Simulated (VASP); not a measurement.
GaGe7 (a cell with a defect), 8 atoms in the cell. The cell holds a defect, 8 atoms: a = 5.761 Å, b = 5.761 Å, c = 5.761 Å, α = 90.00°, β = 90.00°, γ = 90.00°. 

| Quantity | Value |
| --- | --- |
| Program | VASP 6.6.1 |
| Task | single point |
| Functional | PBE |
| Potentials or basis | VASP PAW PBE potentials, release 64 (Ga_d, Ge_d) |
| Cutoff | 410 eV |
| k mesh | 5 × 5 × 5, shifted |
| Occupations | gaussian, width 0.1 eV |
| Spin | no spin polarisation |
| Dipole correction | no |
| Further INCAR settings | ALGO = Normal; EDIFF = 1e-06; NBANDS = 66 |

Potentials or basis: VASP PAW PBE potentials, release 64 (Ga_d, Ge_d).

Run with:

```bash
$ cat potpaw_PBE.64/Ga_d/POTCAR potpaw_PBE.64/Ge_d/POTCAR > POTCAR
$ mpirun -np 1 vasp_std > vasp.out
```

Hardware: 1 thread of Intel Xeon 6975P-C, with other jobs on the host.

**Question.** How long does it take, and how much memory?

**Answer.** Wall time 9.7 min on 1 thread of Intel Xeon 6975P-C, with other jobs on the host, peak memory 0.52 GiB. Counts: scf iterations 14, k points 63.
